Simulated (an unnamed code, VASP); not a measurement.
# Two plane-wave programs on TiH

The input INCAR:

```
PREC     = Accurate       # precision mode
ENCUT    = 500            # plane-wave cutoff, eV
EDIFF    = 1E-6           # SCF threshold, eV
ISMEAR   = 1              # smearing method
SIGMA    = 0.1            # smearing width, eV
LREAL    = F              # projectors in reciprocal space
LASPH    = T              # aspherical terms in the spheres
NELM     = 120            # most SCF steps
ALGO     = Normal         # electronic algorithm
ISIF     = 2              # what is computed and relaxed
LWAVE    = F              # write WAVECAR
LCHARG   = F              # write CHGCAR
GGA      = PS             # functional
NBANDS   = 21             # bands
GGA_COMPAT= F
```

File KPOINTS:

```
regular mesh
0
Gamma
  5 5 4
```

POSCAR

```
TiH
1.0
    2.9474900000      0.0000000000      0.0000000000
    0.0000000000      2.9474900000      0.0000000000
    0.0000000000      0.0000000000      4.5681400000
Ti H
2 2
Direct
    0.5308100000      0.0181700000      0.4824781495
    0.9962100000      0.5131300000      0.0159000000
    0.0089300000      0.9767900000      0.2512800000
    0.0058400000      0.9969000000      0.7335500000
```

Input for the unnamed code:

```yaml
crystal:
  lattice:
    - [2.94749, 0.0, 0.0]
    - [0.0, 2.94749, 0.0]
    - [0.0, 0.0, 4.56814]
  atoms:
    - { symbol: Ti, position: [0.53081, 0.01817, 0.4824781495313191] }
    - { symbol: Ti, position: [0.99621, 0.51313, 0.0159] }
    - { symbol: H, position: [0.00893, 0.97679, 0.25128] }
    - { symbol: H, position: [0.00584, 0.9969, 0.73355] }
basis:
  ecutwfc: 540.0
  xc_grid: 2
kpoints:
  mp_grid:
    grid: [5, 5, 4]
hamiltonian:
  xc: pbesol
scf:
  convergence:
    dr2_threshold: 1.0e-09
  occupations:
    method: methfessel_paxton
    width: 0.1
output:
  forces: true
  stress: true
```

Alike in both runs: task single point; functional PBEsol; k mesh 5 × 5 × 4; occupations methfessel-paxton of order 1, width 0.1 eV; no spin polarisation.

|  | VASP | unnamed code |
| --- | --- | --- |
| version | VASP 6.6.1 | unnamed code |
| potentials or method | VASP PAW PBE potentials, release 64 (Ti_sv, H), cutoff 500 eV | plane waves, PAW |
| valence electrons in the cell | 26 | 26 |

The unnamed code gave:

* pressure (GPa): -1.8
* traceless stress, the component that is largest in VASP (GPa): 2.50
* rms of the force components (eV/Å): 0.610

Problem. Estimate VASP's values.

Solution. Pressure (GPa): -1.9; traceless stress, the component that is largest in VASP (GPa): 2.51; rms of the force components (eV/Å): 0.610.

VASP's potentials were made for PBE, not for PBEsol. Atom by atom the forces differ by 0.001 eV/Å (rms over components). The unnamed code's warnings: stress scf threshold loose.

The k mesh is coarse, so the values compare programs but aren't converged.
